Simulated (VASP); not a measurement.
Set up this calculation in VASP 6.6.1, as the native input.

| Item | Value |
| --- | --- |
| Task | relaxation of cell and atoms |
| Functional | LDA |
| Potentials or basis | VASP PAW LDA potentials, release 64 (Sr_sv, Se, S) |
| Cutoff | 600 eV |
| k mesh | 6 × 6 × 6 |
| Occupations | gaussian, width 0.01 eV |
| Spin | no spin polarisation |
| Target pressure | 10 GPa |
| Dipole correction | no |
| Further INCAR settings | ALGO = Normal; EDIFF = 1e-06; IBRION = 2; EDIFFG = -0.005; NSW = 60; ISIF = 3 |

The structure of Sr2SeS lies in POSCAR:

```
Sr2SeS
1.0
    2.1781500000      1.2575600000      7.1221700000
   -2.1781500000      1.2575600000      7.1221700000
    0.0000000000     -2.5151100000      7.1221700000
Sr Se S
2 1 1
Direct
    0.2471800000      0.2471800000      0.2471800000
    0.7528200000      0.7528200000      0.7528200000
    0.0000000000      0.0000000000      0.0000000000
    0.5000000000      0.5000000000      0.5000000000
```

The input as run:

INCAR

```
PREC = Accurate
ENCUT = 600
EDIFF = 1E-6
ISMEAR = 0
SIGMA = 0.01
LREAL = False
LASPH = True
NELM = 60
ALGO = Normal
ISIF = 3
LWAVE = False
LCHARG = False
GGA = CA
IBRION = 2
NSW = 60
EDIFFG = -0.005
PSTRESS = 100.0
```

KPOINTS

```
Automatic mesh
0
Gamma
  6 6 6
```

Potentials or basis: VASP PAW LDA potentials, release 64 (Sr_sv, Se, S).

Command:

```console
$ cat potpaw_LDA.64/Sr_sv/POTCAR potpaw_LDA.64/Se/POTCAR potpaw_LDA.64/S/POTCAR > POTCAR
$ mpirun -np 1 vasp_std > vasp.out
```

Results of the run:

The relaxed volume is 23.79 Å³/atom. The relaxed cell is a = 7.048 Å, b = 7.048 Å, c = 7.048 Å, α = 33.53°, β = 33.53°, γ = 33.53°, the space group after relaxing (to 0.1 Å) is R-3m (No. 166) and the energy change on relaxing (the run minimises the enthalpy) is +76.2 meV/atom. The ionic steps are 9, the pressure after relaxing is 10.0 GPa and the band gap on the k mesh is 1.52 eV (least direct gap 2.08 eV).

Caveat: the cell is relaxed towards a set pressure, so the run minimises the enthalpy, not the energy; the volume moved by over 15 % at a fixed basis, so the end points are rough.

It took 16 min on 1 thread of Intel(R) Xeon(R) Platinum 8259CL CPU @ 2.50GHz (Skylake/Cascade Lake), on a shared host, peak memory 0.48 GiB.
